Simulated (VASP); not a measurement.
Here is a VASP 6.6.1 calculation.

Contents of INCAR:

```
SYSTEM = C
  PREC = Accurate
  ENCUT = 520
  EDIFF = 1E-6
  ISMEAR = 0
  SIGMA = 0.05
  LREAL = .False.
  LASPH = .True.
  NELM = 60
  ALGO = Normal
  ISIF = 2
  LWAVE = .False.
  LCHARG = .False.
  GGA = PS
  IVDW = 12
  NBANDS = 11
```

KPOINTS

```
Automatic mesh
0
Gamma
  15 15 15
  0 0 0
```

The input POSCAR:

```
C
1.0
    1.2290461105      0.7095901028      3.2829684898
   -1.2290461105      0.7095901028      3.2829684898
    0.0000000000     -1.4191802055      3.2829684898
C
2
Direct
    0.1668342627      0.1668342627      0.1950195488
    0.8331657373      0.8331657373      0.8049804512
```

Potentials or basis: VASP PAW PBE potentials, release 64 (C).

Launch:

```sh
$ cat potpaw_PBE.64/C/POTCAR > POTCAR
$ mpirun -np 1 vasp_std > vasp.out
```

Problem. What does it give for the largest force?

Solution. 5.427 eV/Å.

Problem. What does it give for the dispersion energy per atom?

Solution. -0.113 eV.

Forces on the atoms (eV/Å):
```
C    0.000  4.510 -3.019
C    0.000 -4.510  3.019
```

Caveat: the cell differs from its parent crystal (atoms displaced along several vibrational modes); the PAW data sets were made with another functional, which shifts forces and pressure a little.

The PBEsol+D3(BJ) single point behind this (2 atoms in its input) needed 91 s of wall time on one MPI rank of Intel Xeon 6975P-C (Granite Rapids). The host was shared with other jobs, which can slow a run.
